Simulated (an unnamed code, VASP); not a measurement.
## Two plane-wave programs on WC

```
W C
1.0
     0.00000    2.16305    2.16305
     2.16305    0.00000    2.16305
     2.16305    2.16305    0.00000
W C
1 1
Direct
  0.00000 0.00000 0.00000
  0.50000 0.50000 0.50000
```

Alike in both runs: task single point; functional LDA; k mesh 10 × 10 × 10; occupations fermi-dirac, width 0.05 eV; no spin polarisation.

|  | VASP | unnamed code |
| --- | --- | --- |
| version | VASP 6.6.1 | unnamed code |
| potentials or method | VASP PAW LDA potentials, release 64 (W_sv, C_h) | unnamed-code PAW |
| plane-wave cutoff (eV) | 1300 | 420 |
| valence electrons in the cell | 18 | 18 |

|  | VASP | unnamed code | unnamed code less VASP |
| --- | --- | --- | --- |
| gap on the k mesh at the Fermi level (eV) | none | none | - |
| pressure (GPa) | 1.2 | -1.2 | -2.34 |

LDA's correlation is that of Perdew and Zunger in VASP and of Perdew and Wang (1992) in the unnamed code. A gap of «none» marks a metal or a gap that the smearing closes.

Neither program's run includes spin-orbit coupling.

Time and hardware:

|  | VASP | unnamed code |
| --- | --- | --- |
| wall time | not given | 1.2 s |
| run on | 1 core | 1 thread |
| processor | Intel Xeon Platinum 8375C (Ice Lake) | Intel Xeon at 2.3 GHz |
| launch command | `mpirun -np 1 vasp_std > vasp.out` | `dft run input.yaml --threads 1 --pin off --max-ram 3584MiB --backend cpu --events-out ev --progress --plain --runs-dir out` |

Each time is that of a single run on a shared host, so it is rough. A run may also have computed things that aren't shown. The unnamed code was a development build. These times show the scale of the cost.
